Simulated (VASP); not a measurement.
# HfC2 (I4/mmm) in VASP: notebook

HfC2 is run at these levels: PBEsol; tasks: single point, relaxation of shape and atoms at fixed volume.

Everything below comes from runs of VASP 6.6.1. Logs are shortened: lines on timing, memory, paths and dates and some standing lists are left out, and cuts for length are marked.

## (1) The cell of the first run

The structure is tetragonal, space group I4/mmm (No. 139). The conventional cell has a = 3.341 Å, b = 3.341 Å, c = 5.869 Å, α = 90.00°, β = 90.00°, γ = 90.00°. Hf (site symmetry 4/mmm) has 10 C at 2.26 to 2.46 Å within 3.0 Å. C (site symmetry 4mm) has 1 C at 1.34 Å within 1.8 Å.

## (2) Single point, PBEsol (10.92 Å³/atom)

The input, INCAR:

```
SYSTEM = HfC2
PREC = Accurate ; ENCUT = 520
EDIFF = 1E-7 ; ISMEAR = 0
SIGMA = 0.05 ; LREAL = .False.
LASPH = .True. ; NELM = 60
ALGO = Normal ; ISIF = 2
LWAVE = .False. ; LCHARG = .False.
GGA = PS ; NBANDS = 16
```

The input, KPOINTS:

```
regular mesh
0
Gamma
  12 12 12
  0 0 0
```

The input, POSCAR:

```
HfC2
1.0
   -1.6704895076      1.6704895076      2.9343450963
    1.6704895076     -1.6704895076      2.9343450963
    1.6704895076      1.6704895076     -2.9343450963
Hf C
1 2
Direct
    0.0000000000      0.0000000000      0.0000000000
    0.3858590675      0.3858590675      0.0000000000
    0.6141409325      0.6141409325      0.0000000000
```

Potentials or basis: VASP PAW PBE potentials, release 64 (Hf_pv, C).

The run is started by

```
cat potpaw_PBE.64/Hf_pv/POTCAR potpaw_PBE.64/C/POTCAR > POTCAR
mpirun -np 1 vasp_std > vasp.out
```

OUTCAR:

```text
SYSTEM = HfC2
   PREC = Accurate
   ENCUT = 520
   EDIFF = 1E-7
   ISMEAR = 0
   LREAL = .False.
   LASPH = .True.
   NELM = 60
   ISIF = 2
   GGA = PS

 ion  position               nearest neighbor table
   1  0.000  0.000  0.000-   2 2.26   3 2.26   3 2.46   2 2.46   3 2.46   3 2.46   3 2.46   2 2.46
                             2 2.46   2 2.46
   2  0.386  0.386  0.000-   3 1.34   1 2.26   1 2.46   1 2.46   1 2.46   1 2.46
   3  0.614  0.614  0.000-   2 1.34   1 2.26   1 2.46   1 2.46   1 2.46   1 2.46

  LATTYP: Found a body centered tetragonal cell.
 ALAT       =     3.3409790152
 C/A-ratio  =     1.7565779868

  Lattice vectors:

 A1 = (  -1.6704895076,   1.6704895076,   2.9343450963)
 A2 = (   1.6704895076,  -1.6704895076,   2.9343450963)
 A3 = (   1.6704895076,   1.6704895076,  -2.9343450963)

Analysis of symmetry for initial positions (statically):
=====================================================================
 Subroutine PRICEL returns:
 Original cell was already a primitive cell.

 Routine SETGRP: Setting up the symmetry group for a
 body centered tetragonal supercell.

 Subroutine GETGRP returns: Found 16 space group operations
 (whereof 16 operations were pure point group operations)
 out of a pool of 16 trial point group operations.

The static configuration has the point symmetry D_4h.

Analysis of symmetry for dynamics (positions and initial velocities):
=====================================================================
 Subroutine PRICEL returns:
 Original cell was already a primitive cell.

 Routine SETGRP: Setting up the symmetry group for a
 body centered tetragonal supercell.

 Subroutine GETGRP returns: Found 16 space group operations
 (whereof 16 operations were pure point group operations)
 out of a pool of 16 trial point group operations.

The dynamic configuration has the point symmetry D_4h.

 Subroutine INISYM returns: Found 16 space group operations
 (whereof 16 operations are pure point group operations),
 and found     1 'primitive' translations

----------------------------------------------------------------------------------------

                                     Primitive cell

  volume of cell :      32.7536

  direct lattice vectors                    reciprocal lattice vectors
    -1.670489508  1.670489508  2.934345096     0.000000000  0.299313463  0.170395773
     1.670489508 -1.670489508  2.934345096     0.299313463  0.000000000  0.170395773
     1.670489508  1.670489508 -2.934345096     0.299313463  0.299313463  0.000000000

  length of vectors
     3.767154302  3.767154302  3.767154302     0.344417289  0.344417289  0.423293159

  position of ions in fractional coordinates (direct lattice)
     0.000000000  0.000000000  0.000000000
     0.385859068  0.385859068  0.000000000
     0.614140932  0.614140932  0.000000000

  ion indices of the primitive-cell ions
   primitive index   ion index
                 1           1
                 2           2
                 3           3

----------------------------------------------------------------------------------------

 KPOINTS: regular mesh

Automatic generation of k-mesh.
 Grid dimensions read from file:
 generate k-points for:   12   12   12

 Generating k-lattice:

  Cartesian coordinates                     Fractional coordinates (reciprocal lattice)
     0.000000000  0.024942789  0.014199648     0.083333333  0.000000000  0.000000000
     0.024942789  0.000000000  0.014199648     0.000000000  0.083333333  0.000000000
     0.024942789  0.024942789  0.000000000     0.000000000  0.000000000  0.083333333

  Length of vectors
     0.028701441  0.028701441  0.035274430

  Shift w.r.t. Gamma in fractional coordinates (k-lattice)
     0.000000000  0.000000000  0.000000000

 Subroutine IBZKPT returns following result:
 ===========================================

 Found    163 irreducible k-points:

 Following reciprocal coordinates:
            Coordinates               Weight
  0.000000  0.000000  0.000000      1.000000
  0.083333 -0.000000  0.000000      8.000000
  0.166667 -0.000000  0.000000      8.000000
  0.250000 -0.000000  0.000000      8.000000
  0.333333 -0.000000  0.000000      8.000000
  0.416667  0.000000  0.000000      8.000000
[... 16 lines left out ...]
  0.500000  0.166667  0.000000     16.000000
 -0.416667  0.166667  0.000000     16.000000
 [... further k-points ...]
   k-points           NKPTS =    163   k-points in BZ     NKDIM =    163   number of bands    NBANDS=     16
   number of dos      NEDOS =    301   number of ions     NIONS =      3
   total plane-waves  NPLWV =  21952
   dimension x,y,z NGX =    28 NGY =   28 NGZ =   28
   dimension x,y,z NGXF=    56 NGYF=   56 NGZF=   56
   ions per type =               1   2
   NGX,Y,Z   is equivalent  to a cutoff of  12.36, 12.36, 12.36 a.u.
   NGXF,Y,Z  is equivalent  to a cutoff of  24.71, 24.71, 24.71 a.u.
 SYSTEM =  HfC2
   PREC   = accura    normal or accurate (medium, high low for compatibility)
   ISTART =      0    job   : 0-new  1-cont  2-samecut
   ICHARG =      2    charge: 1-file 2-atom 10-const
   ISPIN  =      1    spin polarized calculation?
   LNONCOLLINEAR =      F non collinear calculations
   LSORBIT =      F    spin-orbit coupling
   LASPH  =      T    aspherical Exc in radial PAW
   ENCUT  =  520.0 eV  38.22 Ry    6.18 a.u.   7.00  7.00  7.00*2*pi/ulx,y,z
   NELM   =     60;   NELMIN=  2; NELMDL= -5     # of ELM steps
   EDIFF  = 0.1E-06   stopping-criterion for ELM
   LREAL  =      F    real-space projection
   EDIFFG = 0.1E-05   stopping-criterion for IOM
   NSW    =      0    number of steps for IOM
   IBRION =     -1    ionic relax: 0-MD 1-quasi-New 2-CG
   NFREE  =      0    steps in history (QN), initial steepest desc. (CG)
   ISIF   =      2    stress and relaxation
   ISYM   =      2    0-nonsym 1-usesym 2-fastsym
   POTIM  = 0.5000    time-step for ionic-motion
   TEBEG  =    0.0;   TEEND  =   0.0 temperature during run
   PSTRESS=    0.0 pullay stress
   NELECT =      18.0000    total number of electrons
   NUPDOWN=      -1.0000    fix difference up-down
   EMIN   =  10.00;   EMAX   =-10.00  energy-range for DOS
   EFERMI =   0.00;   METHOD = LEGACY
   ISMEAR =     0;   SIGMA  =   0.05  broadening in eV -4-tet -1-fermi 0-gaus
   EFERMI_NEDOS =   21; number of points for ismear=-14 and -15
   IALGO  =     38    algorithm
   IMIX   =      4    mixing-type and parameters
     AMIX     =   0.40;   BMIX     =  1.00
     AMIX_MAG =   1.60;   BMIX_MAG =  1.00
  volume/ion in A,a.u.               =      10.92        73.68
  Fermi-wavevector in a.u.,A,eV,Ry     =   1.340951  2.534029 24.465295  1.798148
  Thomas-Fermi vector in A             =   2.469223
   LORBIT       =      0    0 simple, 1 ext, 2 COOP (PROOUT), +10 PAW based schemes
   GGA     = PS    functional components
   LHFCALC =     F    Hartree Fock is set to
   AEXX    =    0.0000 exact exchange contribution
   IVDW    =     0    specifies the selected vdW correction
   LEPSILON=     F    determine dielectric tensor
   LRPA    =     F    only Hartree local field effects (RPA)
 non-spin polarized calculation
 Gauss-broadening in eV      SIGMA  =   0.05
  energy-cutoff  :      520.00
  volume of cell :       32.75
 maximum number of plane-waves:       902
   NGX = 13   NGY = 13   NGZ = 13

 number of electron      18.0000000 magnetization

 Free energy of the ion-electron system (eV)
  ---------------------------------------------------
  ext. energy  EPLUGINS =         0.00000000
  ---------------------------------------------------
  free energy    TOTEN  =       -29.89740891 eV

  energy without entropy =      -29.89608862  energy(sigma->0) =      -29.89674877

 E-fermi :   7.0025     XC(G=0): -12.2882

 val. band max:        6.9859511853   @ k =  -0.4167   0.4167   0.3333
 cond. band min:       7.0038346494   @ k =  -0.4167   0.4167   0.2500
 fundamental gap:      0.0178834641
 Fermi energy:         7.0025410111

 k-point     1 :       0.0000    0.0000    0.0000
  band No.  band energies     occupation
      1     -24.2355      2.00000
      2     -24.2355      2.00000
      3     -24.0586      2.00000
      4     -10.0638      2.00000
      5      -0.5365      2.00000
      6       2.1327      2.00000
[... 8 lines left out ...]
     15      15.5555      0.00000
     16      15.5555      0.00000

 k-point     2 :       0.0833   -0.0000    0.0000
  band No.  band energies     occupation
      1     -24.2612      2.00000
      2     -24.2343      2.00000
      3     -24.0644      2.00000
      4      -9.9674      2.00000
      5      -0.6362      2.00000
      6       2.0818      2.00000
[... 8 lines left out ...]
     15      15.3301      0.00000
     16      15.4898      0.00000

 k-point     3 :       0.1667   -0.0000    0.0000
  band No.  band energies     occupation
      1     -24.3317      2.00000
      2     -24.2310      2.00000
      3     -24.0787      2.00000
      4      -9.6957      2.00000
      5      -0.9448      2.00000
      6       2.0237      2.00000
[... 8 lines left out ...]
     15      14.6650      0.00000
     16      16.5831      0.00000

 k-point     4 :       0.2500   -0.0000    0.0000
  band No.  band energies     occupation
      1     -24.4275      2.00000
      2     -24.2264      2.00000
      3     -24.0966      2.00000
      4      -9.3005      2.00000
      5      -1.4352      2.00000
      6       1.4209      2.00000
[... 8 lines left out ...]
     15      13.6181      0.00000
     16      16.1641      0.00000
[... 324 lines left out ...]
 k-point    22 :       0.4167    0.1667    0.0000
  band No.  band energies     occupation
      1     -24.5705      2.00000
      2     -24.3004      2.00000
      3     -24.1347      2.00000
      4      -8.5703      2.00000
      5      -2.2004      2.00000
      6       0.4948      2.00000
[... 8 lines left out ...]
     15      13.5333      0.00000
     16      16.3021      0.00000

 k-point    23 :       0.5000    0.1667    0.0000
  band No.  band energies     occupation
      1     -24.5890      2.00000
      2     -24.2943      2.00000
      3     -24.1283      2.00000
      4      -8.5574      2.00000
      5      -2.0568      2.00000
      6       0.3811      2.00000
[... 8 lines left out ...]
     15      13.8371      0.00000
     16      16.1053      0.00000

 k-point    24 :      -0.4167    0.1667    0.0000
  band No.  band energies     occupation
      1     -24.5622      2.00000
      2     -24.2931      2.00000
      3     -24.1145      2.00000
      4      -8.7067      2.00000
      5      -1.7189      2.00000
      6       0.4000      2.00000
[... 8 lines left out ...]
     15      14.5960      0.00000
     16      16.2774      0.00000

 [... further k-points ...]
[... 5 lines left out ...]
  --------------------------------------------------------------------------------------
  -------------------------------------------------------------------------------------
  Total       -1.0029574     -1.0029574     -0.8673063      0.0000000     -0.0000000      0.0000000
  in kB      -49.0607727    -49.0607727    -42.4252472      0.0000000     -0.0000000      0.0000000
  external PRESSURE =     -46.8489309 kB  Pullay stress =       0.0000000 kB

 VOLUME and BASIS-vectors are now :
 -----------------------------------------------------------------------------
  energy-cutoff  :      520.00
  volume of cell :       32.75
      direct lattice vectors                 reciprocal lattice vectors
    -1.670489508  1.670489508  2.934345096     0.000000000  0.299313463  0.170395773
     1.670489508 -1.670489508  2.934345096     0.299313463  0.000000000  0.170395773
     1.670489508  1.670489508 -2.934345096     0.299313463  0.299313463  0.000000000

 POSITION                                       TOTAL-FORCE (eV/Angst)
 -----------------------------------------------------------------------------------
      0.00000      0.00000      0.00000         0.000000      0.000000      0.000000
      0.00000      0.00000      2.26449         0.000000      0.000000     -0.115791
      0.00000      0.00000      3.60420        -0.000000     -0.000000      0.115791
 -----------------------------------------------------------------------------------
    total drift:                               -0.000000     -0.000000      0.000000

  FREE ENERGIE OF THE ION-ELECTRON SYSTEM (eV)
  ---------------------------------------------------
  free  energy   TOTEN  =       -29.8974089120 eV

  energy  without entropy=      -29.8960886247  energy(sigma->0) =      -29.89674877
```

Run time: 35 s. Hardware: 1 thread of AMD EPYC 9R45 (Zen 5), shared host; peak memory 0.19 GiB.

What came out:

```
Free energy            : -29.8974 eV
Pressure               : -4.7 GPa
Largest force          : 0.116 eV/Å
Band gap on the k mesh : zero (bands 9 and 10 overlap by 3.82 eV)
```

Forces on the atoms (eV/Å):
```
Hf   0.000  0.000  0.000
C    0.000  0.000 -0.116
C    0.000  0.000  0.116
```

Stress tensor (GPa, compression positive):
```
-4.91  0.00  0.00
 0.00 -4.91  0.00
 0.00  0.00 -4.24
```

Levels at points of the mesh, in eV from the Fermi level:
```tsv
k point	band 5	band 6	band 7	band 8	band 9	band 10	band 11	band 12	band 13	band 14
(0.00, 0.00, 0.00)	-7.54	-4.87	-3.36	-3.36	-2.12	-2.12	-1.35	2.03	2.07	8.09
(0.50, 0.00, 0.00)	-9.63	-6.74	-5.99	-4.25	1.57	2.07	2.36	2.65	3.29	6.16
(0.50, 0.50, 0.00)	-6.46	-6.33	-5.23	-5.00	-4.40	1.06	4.08	4.86	5.20	6.64
(0.50, 0.50, 0.50)	-9.00	-4.52	-4.52	-3.23	-2.63	2.68	2.94	2.94	3.12	5.28
```

Caveat: the cell stands under tension; the PAW data sets were made with another functional, which shifts forces and pressure a little; spin-orbit coupling is left out, which moves the levels of the heavy elements.

(Continued in part 2 of 2.)

The gap in the log of VASP goes by the Fermi energy; the results here count the filled bands.